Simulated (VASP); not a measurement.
# Cd2S (P-3m1) in VASP: single point with PBE

Aim: the single point of Cd2S with PBE.

All numbers are computed with VASP 6.6.1; they aren't measurements. Logs are shortened: lines on timing, memory, paths and dates and some standing lists are left out, and cuts for length are marked.

### Step 1. The cell of the first run

Symmetry: P-3m1, No. 164, trigonal system. Conventional cell: a = 3.815 Å, b = 3.815 Å, c = 5.389 Å, α = 90.00°, β = 90.00°, γ = 120.00°. Within 3.6 Å of Cd (site symmetry 3m) lie 3 S at 2.74 Å and 3 Cd at 3.07 Å. Within 3.6 Å of S (site symmetry -3m) lie 6 Cd at 2.74 Å.

The cell was generated, and may not be a known phase.

### Step 2. Single point, PBE

INCAR

```
PREC = Accurate
ENCUT = 500
EDIFF = 1E-6
ISMEAR = 0
SIGMA = 0.2
LREAL = False
LASPH = True
NELM = 120
ALGO = Normal
ISIF = 2
LWAVE = False
LCHARG = True
GGA = PE
LELF = True
LVHAR = True
NBANDS = 22
GGA_COMPAT = False
```

KPOINTS

```
regular mesh
0
Gamma
  6 6 4
```

POSCAR

```
Cd2S
1.0
    3.8153427909      0.0000000000      0.0000000000
   -1.9076713954      3.3041837810      0.0000000000
    0.0000000000      0.0000000000      5.3887094067
Cd S
2 1
Direct
    0.3333333333      0.6666666667      0.3010532520
    0.6666666667      0.3333333333      0.6989467480
    0.0000000000      0.0000000000      0.0000000000
```

Potentials or basis: VASP PAW PBE potentials, release 64 (Cd, S).

Launch:

```sh
> cat potpaw_PBE.64/Cd/POTCAR potpaw_PBE.64/S/POTCAR > POTCAR
> mpirun -np 1 vasp_std > vasp.out
```

OUTCAR:

```text
PREC = Accurate
   ENCUT = 500
   EDIFF = 1E-6
   ISMEAR = 0
   LREAL = False
   LASPH = True
   NELM = 120
   ISIF = 2
   GGA = PE

 ion  position               nearest neighbor table
   1  0.333  0.667  0.301-   3 2.74   3 2.74   3 2.74   2 3.07   2 3.07   2 3.07
   2  0.667  0.333  0.699-   3 2.74   3 2.74   3 2.74   1 3.07   1 3.07   1 3.07
   3  0.000  0.000  0.000-   1 2.74   2 2.74   1 2.74   2 2.74   2 2.74   1 2.74

  LATTYP: Found a hexagonal cell.
 ALAT       =     3.8153427909
 C/A-ratio  =     1.4123788351

  Lattice vectors:

 A1 = (   3.8153427909,   0.0000000000,   0.0000000000)
 A2 = (  -1.9076713954,   3.3041837810,   0.0000000000)
 A3 = (   0.0000000000,   0.0000000000,   5.3887094067)

Analysis of symmetry for initial positions (statically):
=====================================================================
 Subroutine PRICEL returns:
 Original cell was already a primitive cell.

 Routine SETGRP: Setting up the symmetry group for a
 hexagonal supercell.

 Subroutine GETGRP returns: Found 12 space group operations
 (whereof 12 operations were pure point group operations)
 out of a pool of 24 trial point group operations.

The static configuration has the point symmetry D_3d.

Analysis of symmetry for dynamics (positions and initial velocities):
=====================================================================
 Subroutine PRICEL returns:
 Original cell was already a primitive cell.

 Routine SETGRP: Setting up the symmetry group for a
 hexagonal supercell.

 Subroutine GETGRP returns: Found 12 space group operations
 (whereof 12 operations were pure point group operations)
 out of a pool of 24 trial point group operations.

The dynamic configuration has the point symmetry D_3d.

 Subroutine INISYM returns: Found 12 space group operations
 (whereof 12 operations are pure point group operations),
 and found     1 'primitive' translations

----------------------------------------------------------------------------------------

                                     Primitive cell

  volume of cell :      67.9333

  direct lattice vectors                    reciprocal lattice vectors
     3.815342791  0.000000000  0.000000000     0.262099647  0.151323302  0.000000000
    -1.907671395  3.304183781  0.000000000     0.000000000  0.302646604  0.000000000
     0.000000000  0.000000000  5.388709407     0.000000000  0.000000000  0.185573191

  length of vectors
     3.815342791  3.815342791  5.388709407     0.302646604  0.302646604  0.185573191

  position of ions in fractional coordinates (direct lattice)
     0.333333333  0.666666667  0.301053252
     0.666666667  0.333333333  0.698946748
     0.000000000  0.000000000  0.000000000

  ion indices of the primitive-cell ions
   primitive index   ion index
                 1           1
                 2           2
                 3           3

----------------------------------------------------------------------------------------

 KPOINTS: regular mesh

Automatic generation of k-mesh.
 Grid dimensions read from file:
 generate k-points for:    6    6    4

 Generating k-lattice:

  Cartesian coordinates                     Fractional coordinates (reciprocal lattice)
     0.043683275  0.025220550  0.000000000     0.166666667  0.000000000  0.000000000
     0.000000000  0.050441101  0.000000000     0.000000000  0.166666667  0.000000000
     0.000000000  0.000000000  0.046393298     0.000000000  0.000000000  0.250000000

  Length of vectors
     0.050441101  0.050441101  0.046393298

  Shift w.r.t. Gamma in fractional coordinates (k-lattice)
     0.000000000  0.000000000  0.000000000

 Subroutine IBZKPT returns following result:
 ===========================================

 Found     24 irreducible k-points:

 Following reciprocal coordinates:
            Coordinates               Weight
  0.000000  0.000000  0.000000      1.000000
  0.166667  0.000000  0.000000      6.000000
  0.333333  0.000000  0.000000      6.000000
  0.500000  0.000000  0.000000      3.000000
  0.166667  0.166667  0.000000      6.000000
  0.333333  0.166667  0.000000     12.000000
[... 16 lines left out ...]
  0.333333  0.166667  0.500000     12.000000
  0.333333  0.333333  0.500000      2.000000
   k-points           NKPTS =     24   k-points in BZ     NKDIM =     24   number of bands    NBANDS=     22
   number of dos      NEDOS =    301   number of ions     NIONS =      3
   total plane-waves  NPLWV =  31360
   dimension x,y,z NGX =    28 NGY =   28 NGZ =   40
   dimension x,y,z NGXF=    56 NGYF=   56 NGZF=   80
   ions per type =               2   1
   NGX,Y,Z   is equivalent  to a cutoff of  12.20, 12.20, 12.34 a.u.
   NGXF,Y,Z  is equivalent  to a cutoff of  24.40, 24.40, 24.68 a.u.
 SYSTEM =  unknown system
   PREC   = accura    normal or accurate (medium, high low for compatibility)
   ISTART =      0    job   : 0-new  1-cont  2-samecut
   ICHARG =      2    charge: 1-file 2-atom 10-const
   ISPIN  =      1    spin polarized calculation?
   LNONCOLLINEAR =      F non collinear calculations
   LSORBIT =      F    spin-orbit coupling
   LASPH  =      T    aspherical Exc in radial PAW
   ENCUT  =  500.0 eV  36.75 Ry    6.06 a.u.   6.96  6.96  9.82*2*pi/ulx,y,z
   NELM   =    120;   NELMIN=  2; NELMDL= -5     # of ELM steps
   EDIFF  = 0.1E-05   stopping-criterion for ELM
   LREAL  =      F    real-space projection
   EDIFFG = 0.1E-04   stopping-criterion for IOM
   NSW    =      0    number of steps for IOM
   IBRION =     -1    ionic relax: 0-MD 1-quasi-New 2-CG
   NFREE  =      0    steps in history (QN), initial steepest desc. (CG)
   ISIF   =      2    stress and relaxation
   ISYM   =      2    0-nonsym 1-usesym 2-fastsym
   POTIM  = 0.5000    time-step for ionic-motion
   TEBEG  =    0.0;   TEEND  =   0.0 temperature during run
   PSTRESS=    0.0 pullay stress
   NELECT =      30.0000    total number of electrons
   NUPDOWN=      -1.0000    fix difference up-down
   EMIN   =  10.00;   EMAX   =-10.00  energy-range for DOS
   EFERMI =   0.00;   METHOD = LEGACY
   ISMEAR =     0;   SIGMA  =   0.20  broadening in eV -4-tet -1-fermi 0-gaus
   EFERMI_NEDOS =   21; number of points for ismear=-14 and -15
   IALGO  =     38    algorithm
   IMIX   =      4    mixing-type and parameters
     AMIX     =   0.40;   BMIX     =  1.00
     AMIX_MAG =   1.60;   BMIX_MAG =  1.00
  volume/ion in A,a.u.               =      22.64       152.81
  Fermi-wavevector in a.u.,A,eV,Ry     =   1.246678  2.355880 21.146268  1.554207
  Thomas-Fermi vector in A             =   2.380845
   LORBIT       =      0    0 simple, 1 ext, 2 COOP (PROOUT), +10 PAW based schemes
   GGA     = PE    functional components
   LHFCALC =     F    Hartree Fock is set to
   AEXX    =    0.0000 exact exchange contribution
   IVDW    =     0    specifies the selected vdW correction
   LEPSILON=     F    determine dielectric tensor
   LRPA    =     F    only Hartree local field effects (RPA)
 non-spin polarized calculation
 Gauss-broadening in eV      SIGMA  =   0.20
  energy-cutoff  :      500.00
  volume of cell :       67.93
 maximum number of plane-waves:      1740
   NGX = 13   NGY = 13   NGZ = 19

 number of electron      29.9999989 magnetization

 Free energy of the ion-electron system (eV)
  ---------------------------------------------------
  ext. energy  EPLUGINS =         0.00000000
  ---------------------------------------------------
  free energy    TOTEN  =        -6.47670960 eV

  energy without entropy =       -6.46569988  energy(sigma->0) =       -6.47120474

 E-fermi :   2.4902     XC(G=0): -10.1770

 val. band max:        2.4746681597   @ k =   0.3333   0.3333   0.2500
 cond. band min:       2.6205360907   @ k =   0.5000   0.0000   0.0000
 fundamental gap:      0.1458679310
 Fermi energy:         2.4902483950

 k-point     1 :       0.0000    0.0000    0.0000
  band No.  band energies     occupation
      1     -10.4804      2.00000
      2      -6.0137      2.00000
      3      -5.9635      2.00000
      4      -5.9635      2.00000
      5      -5.8001      2.00000
      6      -5.8001      2.00000
[... 14 lines left out ...]
     21      13.1194      0.00000
     22      13.1242      0.00000

 k-point     2 :       0.1667    0.0000    0.0000
  band No.  band energies     occupation
      1     -10.3374      2.00000
      2      -6.0074      2.00000
      3      -5.9854      2.00000
      4      -5.9539      2.00000
      5      -5.8333      2.00000
      6      -5.7234      2.00000
[... 14 lines left out ...]
     21      11.6871      0.00000
     22      11.6978      0.00000

 k-point     3 :       0.3333    0.0000    0.0000
  band No.  band energies     occupation
      1     -10.0386      2.00000
      2      -6.0443      2.00000
      3      -5.9721      2.00000
      4      -5.9668      2.00000
      5      -5.7835      2.00000
      6      -5.6794      2.00000
[... 14 lines left out ...]
     21      10.4477      0.00000
     22      10.9421      0.00000

 k-point     4 :       0.5000    0.0000    0.0000
  band No.  band energies     occupation
      1      -9.8842      2.00000
      2      -6.0778      2.00000
      3      -5.9926      2.00000
      4      -5.9273      2.00000
      5      -5.7012      2.00000
      6      -5.6676      2.00000
[... 14 lines left out ...]
     21       9.9870      0.00000
     22      10.9833      0.00000

 k-point     5 :       0.1667    0.1667    0.0000
  band No.  band energies     occupation
      1     -10.1164      2.00000
      2      -6.0407      2.00000
      3      -5.9744      2.00000
      4      -5.8815      2.00000
      5      -5.8728      2.00000
      6      -5.6063      2.00000
[... 417 lines left out ...]
 k-point    22 :       0.1667    0.1667    0.5000
  band No.  band energies     occupation
      1     -10.0916      2.00000
      2      -5.9971      2.00000
      3      -5.8936      2.00000
      4      -5.8552      2.00000
      5      -5.7513      2.00000
      6      -5.7031      2.00000
[... 14 lines left out ...]
     21      11.6078      0.00000
     22      11.6331      0.00000

 k-point    23 :       0.3333    0.1667    0.5000
  band No.  band energies     occupation
      1      -9.8852      2.00000
      2      -6.0291      2.00000
      3      -5.9485      2.00000
      4      -5.8894      2.00000
      5      -5.8017      2.00000
      6      -5.6356      2.00000
[... 14 lines left out ...]
     21      10.9806      0.00000
     22      12.0852      0.00000

 k-point    24 :       0.3333    0.3333    0.5000
  band No.  band energies     occupation
      1      -9.8083      2.00000
      2      -6.0357      2.00000
      3      -5.9677      2.00000
      4      -5.9677      2.00000
      5      -5.7691      2.00000
      6      -5.6266      2.00000
[... 14 lines left out ...]
     21      11.2469      0.00000
     22      11.2469      0.00000

------------------------ aborting loop because EDIFF is reached ----------------------------------------

  FORCE on cell =-STRESS in cart. coord.  units (eV):
  Direction    XX          YY          ZZ          XY          YZ          ZX
  --------------------------------------------------------------------------------------
  -------------------------------------------------------------------------------------
  Total        0.0328982      0.0328982      0.1145868      0.0000000     -0.0000000      0.0000000
  in kB        0.7758910      0.7758910      2.7024814      0.0000000     -0.0000000      0.0000000
  external PRESSURE =       1.4180878 kB  Pullay stress =       0.0000000 kB

 VOLUME and BASIS-vectors are now :
 -----------------------------------------------------------------------------
  energy-cutoff  :      500.00
  volume of cell :       67.93
      direct lattice vectors                 reciprocal lattice vectors
     3.815342791  0.000000000  0.000000000     0.262099647  0.151323302  0.000000000
    -1.907671395  3.304183781  0.000000000     0.000000000  0.302646604  0.000000000
     0.000000000  0.000000000  5.388709407     0.000000000  0.000000000  0.185573191

 POSITION                                       TOTAL-FORCE (eV/Angst)
 -----------------------------------------------------------------------------------
     -0.00000      2.20279      1.62229         0.000000     -0.000000      0.038468
      1.90767      1.10139      3.76642         0.000000      0.000000     -0.038468
      0.00000      0.00000      0.00000        -0.000000      0.000000      0.000000
 -----------------------------------------------------------------------------------
    total drift:                                0.000000     -0.000000     -0.000000

  FREE ENERGIE OF THE ION-ELECTRON SYSTEM (eV)
  ---------------------------------------------------
  free  energy   TOTEN  =        -6.4767095967 eV

  energy  without entropy=       -6.4656998834  energy(sigma->0) =       -6.47120474
```

It took 24 s on 1 thread of Intel Xeon (Emerald Rapids), shared host; peak memory 0.19 GiB.

Results:

| Item | Value |
| --- | --- |
| Free energy | -6.4767 eV |
| Pressure | 0.1 GPa |
| Largest force | 0.038 eV/Å |
| Band gap on the k mesh | zero (bands 15 and 16 overlap by 2.18 eV) |

Forces on the atoms (eV/Å):
```
Cd   0.000  0.000  0.038
Cd   0.000  0.000 -0.038
S    0.000  0.000  0.000
```

Levels at points of the mesh, in eV from the Fermi level:
```csv
k point,band 13,band 14,band 15,band 16,band 17,band 18
"(0.00, 0.00, 0.00)",-4.09,-0.83,-0.83,3.44,5.31,6.09
"(0.50, 0.00, 0.00)",-2.49,-1.86,-0.37,0.13,1.73,5.36
"(0.00, 0.00, 0.50)",-0.91,-0.91,-0.46,0.93,6.59,7.11
"(0.50, 0.00, 0.50)",-3.55,-2.15,-1.52,2.34,2.85,4.50
```

The gap in the log of VASP goes by the Fermi energy; the results here count the filled bands.